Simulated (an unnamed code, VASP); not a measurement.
## C in VASP and in the unnamed code

```
C
1.0
     2.45617    0.00000    0.00000
    -1.22809    2.12711    0.00000
     0.00000    0.00000    8.52380
C
2
Direct
  0.33333 0.66667 0.00000
  0.66667 0.33333 0.00000
```

Alike in both runs: task relaxation of cell and atoms; functional LDA; k mesh 21 × 21 × 6; occupations gaussian, width 0.1 eV; no spin polarisation.

|  | VASP | unnamed code |
| --- | --- | --- |
| version | VASP 6.6.1 | unnamed code |
| potentials or method | VASP PAW LDA potentials, release 64 (C), cutoff 600 eV | scalar-relativistic, plane waves, PAW |
| valence electrons in the cell | 8 | 8 |

The unnamed code gave:

| Item | Value |
| --- | --- |
| gap on the k mesh at the Fermi level, each at its own relaxed structure (eV) | none |
| relaxed volume (Å³/atom) | 22.06 |
| relaxed cell length with the largest relative difference (Å) | 8.525 |

Task: Which values does VASP return?

Result: gap on the k mesh at the Fermi level, each at its own relaxed structure (eV): none; relaxed volume (Å³/atom): 9.31; relaxed cell length with the largest relative difference (Å): 3.594.

LDA's correlation is that of Perdew and Zunger in VASP and of Perdew and Wang (1992) in the unnamed code. A gap of «none» marks a metal or a gap that the smearing closes. One of these differences is far larger than is usual between the two programs; its cause wasn't traced.

Noted on VASP's run: the volume moved by over 15 %.

Cost of the runs:

|  | VASP | unnamed code |
| --- | --- | --- |
| wall time | not given | 9.4 s |
| run on | 1 core | 4 threads |
| processor | AMD EPYC 9R45 (Zen 5) | Arm Neoverse N1 |
| launch command | `mpirun -np 1 vasp_std > vasp.out` | `dft run input.yaml --threads 4 --pin off --max-ram 12288MiB --backend cpu --events-out ev --progress --plain --runs-dir out` |

Each time is that of a single run on a shared host, so it is rough. The unnamed code's time covers its whole relaxation, of 4 steps. The unnamed code was a development build. These times show the scale of the cost.
